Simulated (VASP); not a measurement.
# W in VASP: single point with PBEsol

Aim: the single point of W with PBEsol.

All numbers are computed with VASP 6.6.1; they aren't measurements. Logs are shortened: lines on timing, memory, paths and dates and some standing lists are left out, and cuts for length are marked.

## 1. The cell of the first run

The cell holds a slab with vacuum, 4 atoms: a = 3.204 Å, b = 3.204 Å, c = 25.776 Å, α = 90.00°, β = 90.00°, γ = 90.00°.

## 2. Single point, PBEsol

Contents of INCAR:

```
PREC = Accurate
ENCUT = 400
EDIFF = 1E-6
ISMEAR = 1
SIGMA = 0.1
LREAL = F
LASPH = T
NELM = 120
ALGO = Normal
ISIF = 2
LWAVE = F
LCHARG = F
LDIPOL = T
IDIPOL = 3
DIPOL = 0.5 0.5 0.667
GGA = PS
NBANDS = 36
GGA_COMPAT = F
NELMDL = -8
```

Contents of KPOINTS:

```
Automatic mesh
0
Gamma
  10 10 1
```

Contents of POSCAR:

```
W
1.0
    3.2041759475      0.0000000000      0.0000000000
    0.0000000000      3.2041759475      0.0000000000
    0.0000000000      0.0000000000     25.7756133177
W
4
Direct
    0.5000000000      0.5000000000      0.5823213749
    0.0000000000      0.0000000000      0.6337082759
    0.5000000000      0.5000000000      0.7009397995
    1.0000000000      0.0000000000      0.7504055782
```

Potentials or basis: VASP PAW PBE potentials, release 64 (W_sv).

The run is started by

```sh
$ cat potpaw_PBE.64/W_sv/POTCAR > POTCAR
$ mpirun -np 1 vasp_std > vasp.out
```

OUTCAR:

```text
PREC = Accurate
   ENCUT = 400
   EDIFF = 1E-6
   ISMEAR = 1
   LREAL = F
   LASPH = T
   NELM = 120
   ISIF = 2
   GGA = PS
   NELMDL = -8

 ion  position               nearest neighbor table
   1  0.500  0.500  0.582-   2 2.62   2 2.62   2 2.62   2 2.62   3 3.06
   2  0.000  0.000  0.634-   1 2.62   1 2.62   1 2.62   1 2.62   3 2.85   3 2.85   3 2.85   3 2.85
                             4 3.01
   3  0.500  0.500  0.701-   4 2.60   4 2.60   4 2.60   4 2.60   2 2.85   2 2.85   2 2.85   2 2.85
                             1 3.06
   4  0.000  0.000  0.750-   3 2.60   3 2.60   3 2.60   3 2.60   2 3.01

  LATTYP: Found a simple tetragonal cell.
 ALAT       =     3.2041759475
 C/A-ratio  =     8.0443813761

  Lattice vectors:

 A1 = (   3.2041759475,   0.0000000000,   0.0000000000)
 A2 = (   0.0000000000,   3.2041759475,   0.0000000000)
 A3 = (   0.0000000000,   0.0000000000,  25.7756133177)

Analysis of symmetry for initial positions (statically):
=====================================================================
 Subroutine PRICEL returns:
 Original cell was already a primitive cell.

 Routine SETGRP: Setting up the symmetry group for a
 simple tetragonal supercell.

 Subroutine GETGRP returns: Found  8 space group operations
 (whereof  8 operations were pure point group operations)
 out of a pool of 16 trial point group operations.

The static configuration has the point symmetry C_4v.

Analysis of symmetry for dynamics (positions and initial velocities):
=====================================================================
 Subroutine PRICEL returns:
 Original cell was already a primitive cell.

 Routine SETGRP: Setting up the symmetry group for a
 simple tetragonal supercell.

 Subroutine GETGRP returns: Found  8 space group operations
 (whereof  8 operations were pure point group operations)
 out of a pool of 16 trial point group operations.

The dynamic configuration has the point symmetry C_4v.

 Subroutine INISYM returns: Found  8 space group operations
 (whereof  8 operations are pure point group operations),
 and found     1 'primitive' translations

----------------------------------------------------------------------------------------

                                     Primitive cell

  volume of cell :     264.6316

  direct lattice vectors                    reciprocal lattice vectors
     3.204175948  0.000000000  0.000000000     0.312092724  0.000000000  0.000000000
     0.000000000  3.204175948  0.000000000     0.000000000  0.312092724  0.000000000
     0.000000000  0.000000000 25.775613318     0.000000000  0.000000000  0.038796361

  length of vectors
     3.204175948  3.204175948 25.775613318     0.312092724  0.312092724  0.038796361

  position of ions in fractional coordinates (direct lattice)
     0.500000000  0.500000000  0.582321375
     0.000000000  0.000000000  0.633708276
     0.500000000  0.500000000  0.700939799
     0.000000000  0.000000000  0.750405578

  ion indices of the primitive-cell ions
   primitive index   ion index
                 1           1
                 2           2
                 3           3
                 4           4

----------------------------------------------------------------------------------------

 KPOINTS: Automatic mesh

Automatic generation of k-mesh.
 Grid dimensions read from file:
 generate k-points for:   10   10    1

 Generating k-lattice:

  Cartesian coordinates                     Fractional coordinates (reciprocal lattice)
     0.031209272  0.000000000  0.000000000     0.100000000  0.000000000  0.000000000
     0.000000000  0.031209272  0.000000000     0.000000000  0.100000000  0.000000000
     0.000000000  0.000000000  0.038796361     0.000000000  0.000000000  1.000000000

  Length of vectors
     0.031209272  0.031209272  0.038796361

  Shift w.r.t. Gamma in fractional coordinates (k-lattice)
     0.000000000  0.000000000  0.000000000

 Subroutine IBZKPT returns following result:
 ===========================================

 Found     21 irreducible k-points:

 Following reciprocal coordinates:
            Coordinates               Weight
  0.000000  0.000000  0.000000      1.000000
  0.100000  0.000000  0.000000      4.000000
  0.200000  0.000000  0.000000      4.000000
  0.300000  0.000000  0.000000      4.000000
  0.400000  0.000000  0.000000      4.000000
  0.500000  0.000000  0.000000      2.000000
[... 13 lines left out ...]
  0.500000  0.400000  0.000000      4.000000
  0.500000  0.500000  0.000000      1.000000
   k-points           NKPTS =     21   k-points in BZ     NKDIM =     21   number of bands    NBANDS=     36
   number of dos      NEDOS =    301   number of ions     NIONS =      4
   total plane-waves  NPLWV =  96768
   dimension x,y,z NGX =    24 NGY =   24 NGZ =  168
   dimension x,y,z NGXF=    48 NGYF=   48 NGZF=  336
   ions per type =               4
   NGX,Y,Z   is equivalent  to a cutoff of  12.45, 12.45, 10.84 a.u.
   NGXF,Y,Z  is equivalent  to a cutoff of  24.90, 24.90, 21.67 a.u.
 SYSTEM =  unknown system
   PREC   = accura    normal or accurate (medium, high low for compatibility)
   ISTART =      0    job   : 0-new  1-cont  2-samecut
   ICHARG =      2    charge: 1-file 2-atom 10-const
   ISPIN  =      1    spin polarized calculation?
   LNONCOLLINEAR =      F non collinear calculations
   LSORBIT =      F    spin-orbit coupling
   LASPH  =      T    aspherical Exc in radial PAW
   ENCUT  =  400.0 eV  29.40 Ry    5.42 a.u.   5.23  5.23 42.03*2*pi/ulx,y,z
   NELM   =    120;   NELMIN=  2; NELMDL= -8     # of ELM steps
   EDIFF  = 0.1E-05   stopping-criterion for ELM
   LREAL  =      F    real-space projection
   EDIFFG = 0.1E-04   stopping-criterion for IOM
   NSW    =      0    number of steps for IOM
   IBRION =     -1    ionic relax: 0-MD 1-quasi-New 2-CG
   NFREE  =      0    steps in history (QN), initial steepest desc. (CG)
   ISIF   =      2    stress and relaxation
   ISYM   =      2    0-nonsym 1-usesym 2-fastsym
   POTIM  = 0.5000    time-step for ionic-motion
   TEBEG  =    0.0;   TEEND  =   0.0 temperature during run
   PSTRESS=    0.0 pullay stress
   NELECT =      56.0000    total number of electrons
   NUPDOWN=      -1.0000    fix difference up-down
   EMIN   =  10.00;   EMAX   =-10.00  energy-range for DOS
   EFERMI =   0.00;   METHOD = LEGACY
   ISMEAR =     1;   SIGMA  =   0.10  broadening in eV -4-tet -1-fermi 0-gaus
   EFERMI_NEDOS =   21; number of points for ismear=-14 and -15
   IALGO  =     38    algorithm
   IMIX   =      4    mixing-type and parameters
     AMIX     =   0.40;   BMIX     =  1.00
     AMIX_MAG =   1.60;   BMIX_MAG =  1.00
  volume/ion in A,a.u.               =      66.16       446.46
  Fermi-wavevector in a.u.,A,eV,Ry     =   0.975567  1.843554 12.949076  0.951730
  Thomas-Fermi vector in A             =   2.106116
   LORBIT       =      0    0 simple, 1 ext, 2 COOP (PROOUT), +10 PAW based schemes
   GGA     = PS    functional components
   LHFCALC =     F    Hartree Fock is set to
   AEXX    =    0.0000 exact exchange contribution
   IVDW    =     0    specifies the selected vdW correction
   LEPSILON=     F    determine dielectric tensor
   LRPA    =     F    only Hartree local field effects (RPA)
 non-spin polarized calculation
 Methfessel and Paxton  Order N= 1 SIGMA  =   0.10
  energy-cutoff  :      400.00
  volume of cell :      264.63
 maximum number of plane-waves:      4853
 NGX is ok and might be reduce to    24
   NGX = 11   NGY = 11   NGZ = 85

 dipolmoment           0.000000      0.000000     -0.003673 electrons x Angstroem

 number of electron      55.9999988 magnetization

 dipolmoment           0.000000      0.000000      0.001370 electrons x Angstroem

 Free energy of the ion-electron system (eV)
  ---------------------------------------------------
  ext. energy  EPLUGINS =         0.00000000
  ---------------------------------------------------
  free energy    TOTEN  =       -49.74481490 eV

  energy without entropy =      -49.74512076  energy(sigma->0) =      -49.74491685

 E-fermi :  -0.4895     XC(G=0):  -4.1784

 val. band max:       -0.5258185149   @ k =   0.2000   0.0000   0.0000
 cond. band min:      -0.4684433781   @ k =   0.2000   0.1000   0.0000
 fundamental gap:      0.0573751367
 Fermi energy:        -0.4894983772

 k-point     1 :       0.0000    0.0000    0.0000
  band No.  band energies     occupation
      1     -74.3008      2.00000
      2     -74.2462      2.00000
      3     -74.0723      2.00000
      4     -74.0278      2.00000
      5     -38.8015      2.00000
      6     -38.8015      2.00000
[... 28 lines left out ...]
     35       1.9020      0.00000
     36       2.8569      0.00000

 k-point     2 :       0.1000    0.0000    0.0000
  band No.  band energies     occupation
      1     -74.2943      2.00000
      2     -74.2415      2.00000
      3     -74.0760      2.00000
      4     -74.0326      2.00000
      5     -38.8546      2.00000
      6     -38.7778      2.00000
[... 28 lines left out ...]
     35       1.9255      0.00000
     36       2.4420      0.00000

 k-point     3 :       0.2000    0.0000    0.0000
  band No.  band energies     occupation
      1     -74.2759      2.00000
      2     -74.2282      2.00000
      3     -74.0872      2.00000
      4     -74.0461      2.00000
      5     -38.9412      2.00000
      6     -38.8851      2.00000
[... 28 lines left out ...]
     35       2.2881      0.00000
     36       2.4163      0.00000
[... 625 lines left out ...]
 k-point    20 :       0.5000    0.4000    0.0000
  band No.  band energies     occupation
      1     -74.1861      2.00000
      2     -74.1791      2.00000
      3     -74.1340      2.00000
      4     -74.0918      2.00000
      5     -39.1371      2.00000
      6     -39.1325      2.00000
[... 28 lines left out ...]
     35       2.8474      0.00000
     36       2.8703      0.00000

 k-point    21 :       0.5000    0.5000    0.0000
  band No.  band energies     occupation
      1     -74.1854      2.00000
      2     -74.1784      2.00000
      3     -74.1332      2.00000
      4     -74.0911      2.00000
      5     -39.1635      2.00000
      6     -39.1635      2.00000
[... 28 lines left out ...]
     35       2.6963      0.00000
     36       2.7238      0.00000

------------------------ aborting loop because EDIFF is reached ----------------------------------------

 vacuum level on the upper side and lower side of the slab       (xc-potential included)         0.007        -0.017

  FORCE on cell =-STRESS in cart. coord.  units (eV):
  Direction    XX          YY          ZZ          XY          YZ          ZX
  --------------------------------------------------------------------------------------
  -------------------------------------------------------------------------------------
  Total       -4.0639014     -4.0639014     -1.2929962      0.0000000     -0.0000000      0.0000000
  in kB      -24.6043570    -24.6043570     -7.8282757      0.0000000     -0.0000000      0.0000000
  external PRESSURE =     -19.0123299 kB  Pullay stress =       0.0000000 kB

 VOLUME and BASIS-vectors are now :
 -----------------------------------------------------------------------------
  energy-cutoff  :      400.00
  volume of cell :      264.63
      direct lattice vectors                 reciprocal lattice vectors
     3.204175948  0.000000000  0.000000000     0.312092724  0.000000000  0.000000000
     0.000000000  3.204175948  0.000000000     0.000000000  0.312092724  0.000000000
     0.000000000  0.000000000 25.775613318     0.000000000  0.000000000  0.038796361

 POSITION                                       TOTAL-FORCE (eV/Angst)
 -----------------------------------------------------------------------------------
      1.60209      1.60209     15.00969         0.000000     -0.000000      0.683557
      0.00000      0.00000     16.33422         0.000000      0.000000     -0.475903
      1.60209      1.60209     18.06715         0.000000      0.000000     -0.223345
      0.00000      0.00000     19.34216        -0.000000      0.000000      0.015691
 -----------------------------------------------------------------------------------
    total drift:                                0.000000      0.000000      0.000314

  FREE ENERGIE OF THE ION-ELECTRON SYSTEM (eV)
  ---------------------------------------------------
  free  energy   TOTEN  =       -49.7448149038 eV

  energy  without entropy=      -49.7451207565  energy(sigma->0) =      -49.74491685

 vacuum level on the upper side and lower side of the slab         3.724         3.699
```

Wall time 4.7 min (1 thread of AMD EPYC 7R13 (Zen 3), shared host); peak memory 0.3 GiB.

What came out:

```
Free energy            : -49.7448 eV
Largest force          : 0.684 eV/Å
Band gap on the k mesh : zero (band 28 reaches 0.78 eV, above the bottom of band 29 at -0.65 eV)
```

Forces on the atoms (eV/Å):
```
W    0.000  0.000  0.684
W    0.000  0.000 -0.476
W    0.000  0.000 -0.223
W    0.000  0.000  0.016
```

Levels at points of the mesh, in eV from the Fermi level:
```
           k point  band 25  band 26  band 27  band 28  band 29  band 30  band 31  band 32
(0.00, 0.00, 0.00)    -0.68    -0.25    -0.14    -0.13    -0.13    -0.06     0.05     0.90
(0.50, 0.00, 0.00)    -1.16    -1.12    -0.39    -0.36     1.34     1.52     1.88     1.97
(0.50, 0.50, 0.00)    -1.37    -1.37     1.27     1.27     1.65     1.74     2.47     2.47
```

Caveat: the PAW data sets were made with another functional, which shifts forces and pressure a little; spin-orbit coupling is left out, which moves the levels of the heavy elements.
